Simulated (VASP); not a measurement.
Wanted: the native input for a VASP 6.6.1 run.

| Quantity | Value |
| --- | --- |
| Task | single point |
| Functional | LDA |
| Potentials or basis | VASP PAW LDA potentials, release 64 (Ti_sv, Pd) |
| Cutoff | 500 eV |
| k mesh | 12 × 12 × 9 |
| Occupations | fermi-dirac, width 0.15 eV |
| Spin | no spin polarisation |
| Dipole correction | no |
| Further INCAR settings | ALGO = Normal; EDIFF = 1e-06; NBANDS = 18 |

The structure of TiPd lies in POSCAR:

```
TiPd
1.0
    2.8147090000      0.0000000000      0.0000000000
    0.0000000000      2.8147090000      0.0000000000
    0.0000000000      0.0000000000      3.8657640000
Ti Pd
1 1
Direct
    0.0000000000      0.0000000000      0.0000000000
    0.5000000000      0.5000000000      0.5000000000
```

These files were run (other wordings do the same):

INCAR

```
SYSTEM = TiPd
PREC = Accurate ; ENCUT = 500
EDIFF = 1E-6 ; ISMEAR = -1
SIGMA = 0.15 ; LREAL = .FALSE.
LASPH = .TRUE. ; NELM = 120
ALGO = Normal ; ISIF = 2
LWAVE = .FALSE. ; LCHARG = .TRUE.
LELF = .TRUE. ; LVHAR = .TRUE.
NBANDS = 18 ; GGA_COMPAT = .FALSE.
```

KPOINTS

```
Automatic mesh
0
G
  12 12 9
  0 0 0
```

Potentials or basis: VASP PAW LDA potentials, release 64 (Ti_sv, Pd).

The run is started by

```bash
$ cat potpaw_LDA.64/Ti_sv/POTCAR potpaw_LDA.64/Pd/POTCAR > POTCAR
$ mpirun -np 1 vasp_std > vasp.out
```

It gave:

```yaml
Pressure: -8.3 GPa
Band_gap_on_the_k_mesh: zero (bands 11 and 12 overlap by 3.36 eV)
```

Caveat: the cell stands under tension.

It took 53 s on 1 thread of Intel Xeon 8481C (shared host), peak memory 0.19 GiB.
